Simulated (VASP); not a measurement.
Crystal: MnHg.

```xyz
2
Lattice="3.3150 0.0000 0.0000 0.0000 3.3150 0.0000 0.0000 0.0000 3.3150" Properties=species:S:1:pos:R:3 pbc="T T T"
Mn    1.6575    1.6575    1.6575
Hg    0.0000    0.0000    0.0000
```

Base run:

| Property | Result |
| --- | --- |
| Program | VASP 6.6.1 |
| Functional | PBE |
| Potentials or basis | VASP PAW PBE potentials, release 64 (Mn_pv, Hg) |
| Cutoff | 500 eV |
| k mesh | 6 × 6 × 6 |
| Occupations | gaussian, width 0.1 eV |
| Spin | collinear spin, ferromagnetic start |
| Starting moments | [4.13, 0.0] μB |

Its results: pressure 0.6 GPa; net moment 3.88 μB per cell; site moments Mn +3.80; Hg -0.05 μB.

Task: The run is repeated on the same cell with these changes: functional from PBE to revPBE; k mesh from 6 × 6 × 6 to 4 × 4 × 4. What comes out?

Result: Pressure 1.8 GPa; net moment 3.72 μB per cell; site moments Mn +3.72; Hg -0.09 μB.

Several settings changed at once.

Caveats: some runs use coarse meshes; the PAW data sets were made with another functional, which shifts forces and pressure a little (at least some runs).

Wall time of the runs with 2 atoms in the input: revPBE single point, 10 s; PBE single point, 12 s. They ran on one MPI rank of Intel Xeon 8481C. Launch command: `mpirun -np 1 vasp_std > vasp.out`. This isn't a like-for-like benchmark. The hosts were shared, so the times are rough.
